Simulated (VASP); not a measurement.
Wanted: the native input for a VASP 6.6.1 run.

```yaml
Task: single point
Functional: PBE
Potentials_or_basis: VASP PAW PBE potentials, release 64 (Ti_sv, Co_sv)
Cutoff: 510 eV
k_mesh: 1 × 1 × 1, shifted
Occupations: fermi-dirac, width 0.2396 eV
Spin: no spin polarisation
Dipole_correction: no
Further_INCAR_settings: LREAL = Auto; ALGO = Normal; EDIFF = 1e-06; NBANDS = 130; ISYM = 0
```

The structure of TiCo lies in POSCAR:

```
TiCo
1.0
    6.2119360000     -0.0237870000      0.0571590000
   -0.0237870000      6.3309150000     -0.1234120000
    0.0571590000     -0.1234120000      6.2827850000
Ti Co
8 8
Direct
    0.0225479776      0.3085122457      0.8801936233
    0.2023862297      0.5719308824      0.2562363569
    0.0263335217     -0.0348885982      0.1315095345
    0.2598692217      0.2088089417      0.4800112791
    0.5611851783      0.5390560689      0.8982857449
    0.5760087215      0.9405210220      0.1230927841
    0.7542498483      0.8175725691      0.6589480778
    0.7009361757      0.2208116602      0.5483962921
    0.3045430395      0.8314001747      0.4456104073
    0.8235213810      0.6419346694      0.0945185587
    0.9379701851      0.6824282155      0.4816592312
    0.4576861324      0.2788800838      0.1094798353
    0.2762866344      0.0291471723      0.8012287295
    0.9238913912      0.3155191521      0.3321097478
    0.1929294824      0.6573199841      0.8815247566
    0.5652882601      0.5389574088      0.3555815614
```

The input as run:

INCAR

```
ALGO     = Normal         # electronic algorithm
EDIFF    = 1E-6           # SCF threshold, eV
ENCUT    = 510            # plane-wave cutoff, eV
GGA      = PE             # functional
GGA_COMPAT= False        
ISIF     = 2              # what is computed and relaxed
ISMEAR   = -1             # smearing method
ISYM     = 0            
LASPH    = True           # aspherical terms in the spheres
LCHARG   = False          # write CHGCAR
LREAL    = Auto         
LWAVE    = False          # write WAVECAR
NBANDS   = 130            # bands
NELM     = 120            # most SCF steps
PREC     = Accurate       # precision mode
SIGMA    = 0.2396         # smearing width, eV
```

KPOINTS

```
Automatic mesh
0
Gamma
  1 1 1
  0.25 0.25 0.25
```

Potentials or basis: VASP PAW PBE potentials, release 64 (Ti_sv, Co_sv).

Run with:

```bash
$ cat potpaw_PBE.64/Ti_sv/POTCAR potpaw_PBE.64/Co_sv/POTCAR > POTCAR
$ mpirun -np 1 vasp_std > vasp.out
```

Results of the run:

* Pressure: -1.1 GPa
* Largest force: 4.594 eV/Å

Caveat: the k points lie up to 1.01 Å⁻¹ apart, too coarse for converged energies, forces and pressures; atoms lie so close that the PAW spheres overlap strongly, which falsifies energies and pressures; the atoms stand as in a frame of molecular dynamics; the run has no spin polarisation.

Run time: 3.3 min on 1 thread of Intel(R) Xeon(R) Platinum 8488C (Sapphire Rapids), with other jobs on the host, peak memory 0.34 GiB.
